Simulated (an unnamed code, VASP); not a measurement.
## One calculation of BaCaS2, two programs

```
Ca S Ba
1.0
     4.37710    0.00000    0.00000
     0.00000    4.37710    0.00000
     0.00000    0.00000    6.09712
Ca S Ba
1 2 1
Cartesian
  0.0000 0.0000 0.0000
  0.0000 0.0000 3.0486
  2.1886 2.1886 0.0000
  2.1886 2.1886 3.0486
```

Change from the starting cell: epitaxial_xy strain +1.0%.

Alike in both runs: task single point; functional HSE06; k mesh 4 × 4 × 4; no spin polarisation.

|  | VASP | unnamed code |
| --- | --- | --- |
| version | VASP 6.6.1 | unnamed code |
| potentials or method | VASP PAW PBE potentials, release 64 (Ca_sv, S, Ba_sv) | plane waves, PAW |
| plane-wave cutoff (eV) | 400 | 420 |
| occupations | gaussian, width 0.01 eV | fixed |
| valence electrons in the cell | 32 | 32 |

VASP gave:

* gap on the k mesh at the Fermi level (eV): 3.14
* pressure (GPa): -0.5

Problem. Estimate the unnamed code's values.

Solution. gap on the k mesh at the Fermi level (eV): 3.21; pressure (GPa): -1.0.

The unnamed code's warnings: stress exchange threshold loose, stress scf threshold loose.

Neither program's run includes spin-orbit coupling.

Cost of the runs:

|  | VASP | unnamed code |
| --- | --- | --- |
| wall time | not given | 30 s |
| run on | 1 core | 4 threads |
| processor | Intel Xeon 8259CL | not recorded |
| launch command | `mpirun -np 1 vasp_std > vasp.out` | `dft run input.yaml --threads 4 --pin off --max-ram 3686MiB --backend cpu --events-out ev --progress --plain --runs-dir out` |

Each run was timed once on a shared host, so it is rough. A run may also have computed things that aren't shown. The unnamed code was a development build.
